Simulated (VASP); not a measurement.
Write the native input for VASP 6.6.1 that does the following.

| Property | Result |
| --- | --- |
| Task | single point |
| Functional | PBE0 |
| Potentials or basis | VASP PAW PBE potentials, release 64 (S, Mg) |
| Cutoff | 520 eV |
| k mesh | 6 × 6 × 6 |
| Occupations | fermi-dirac, width 0.05 eV |
| Spin | no spin polarisation |
| Dipole correction | no |
| Grid for exact exchange (PRECFOCK) | Normal |
| Further INCAR settings | ALGO = Normal; EDIFF = 1e-07; NBANDS = 11 |
| Share of exact exchange | 0.25 |

The system is MgS.

```
S Mg
1.0
     0.00000    2.63589    2.63589
     2.63589    0.00000    2.63589
     2.63589    2.63589    0.00000
S Mg
1 1
Direct
  0.50000 0.50000 0.50000
  0.00000 0.00000 0.00000
```

The input as run:

POSCAR

```
MgS
1.0
    0.0000000000      2.6358861629      2.6358861629
    2.6358861629      0.0000000000      2.6358861629
    2.6358861629      2.6358861629      0.0000000000
S Mg
1 1
Direct
    0.5000000000      0.5000000000      0.5000000000
    0.0000000000      0.0000000000      0.0000000000
```

INCAR.step1

```
SYSTEM = MgS
  ALGO = Normal
  EDIFF = 1E-5
  ENCUT = 520
  GGA = PE
  ISIF = 2
  ISMEAR = -1
  LASPH = .True.
  LREAL = .False.
  LWAVE = .True.
  NBANDS = 11
  NELM = 80
  PREC = Accurate
  SIGMA = 0.05
```

INCAR.step2

```
SYSTEM = MgS
  AEXX = 0.25
  ALGO = Normal
  EDIFF = 1E-7
  ENCUT = 520
  GGA = PE
  ISIF = 2
  ISMEAR = -1
  ISTART = 1
  LASPH = .True.
  LCHARG = .True.
  LELF = .True.
  LHFCALC = .True.
  LREAL = .False.
  LVHAR = .True.
  LWAVE = .False.
  NBANDS = 11
  NELM = 80
  PREC = Accurate
  PRECFOCK = Normal
  SIGMA = 0.05
```

KPOINTS

```
k-points
0
Gamma
  6 6 6
  0 0 0
```

Potentials or basis: VASP PAW PBE potentials, release 64 (S, Mg).

The run is started by

```console
$ cat potpaw_PBE.64/S/POTCAR potpaw_PBE.64/Mg/POTCAR > POTCAR
$ cp INCAR.step1 INCAR
$ mpirun -np 1 vasp_std > vasp.out
$ cp INCAR.step2 INCAR
$ mpirun -np 1 vasp_std > vasp.out
```

Results of the run:

```json
{
  "Pressure": "-3.6 GPa",
  "Band gap on the k mesh": "4.39 eV (least direct gap 5.18 eV)"
}
```

Caveat: the cell stands under tension; the PAW data sets were made with another functional, which shifts forces and pressure a little.

Run time: 9.2 min on 1 thread of Intel(R) Xeon(R) 6975P-C (Granite Rapids), with other jobs on the host, peak memory 0.17 GiB.
